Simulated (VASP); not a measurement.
Here is a VASP 6.6.1 calculation.

The input INCAR:

```
SYSTEM = Ag
ALGO = Normal
DIPOL = 0.5 0.5 0.663
EDIFF = 1E-6
ENCUT = 400
GGA = PE
GGA_COMPAT = .FALSE.
IDIPOL = 3
ISIF = 2
ISMEAR = 1
IVDW = 12
LASPH = .TRUE.
LCHARG = .FALSE.
LDIPOL = .TRUE.
LREAL = .FALSE.
LWAVE = .FALSE.
NBANDS = 30
NELM = 120
NELMDL = -8
PREC = Accurate
SIGMA = 0.1
```

The input KPOINTS:

```
k-points
0
G
  15 15 1
  0 0 0
```

Contents of POSCAR:

```
Ag
1.0
    1.4602435473      2.5292160153      0.0000000000
   -2.9204870946      0.0000000000      0.0000000000
    0.0000000000      0.0000000000     29.2478019252
Ag
4
Direct
    0.0000000000      1.0000000000      0.5408314783
    0.6666666667      0.3333333333      0.6218764681
    0.3333333333      0.6666666667      0.7043818286
    0.0000000000      1.0000000000      0.7866540332
```

Potentials or basis: VASP PAW PBE potentials, release 64 (Ag).

The run is started by

```bash
$ cat potpaw_PBE.64/Ag/POTCAR > POTCAR
$ mpirun -np 1 vasp_std > vasp.out
```

Task: What does it give for the largest force?

Result: 0.213 eV/Å.

Task: Predict the dispersion energy per atom.

Result: -0.433 eV.

Forces on the atoms (eV/Å):
```
Ag   0.000  0.000  0.117
Ag   0.000  0.000  0.129
Ag   0.000  0.000 -0.034
Ag   0.000  0.000 -0.213
```

Time and hardware: the PBE+D3(BJ) single point behind this (4 atoms in its input) took 2.7 min of wall time on one MPI rank of Intel Xeon (Emerald Rapids). The host was shared, so the time is rough.
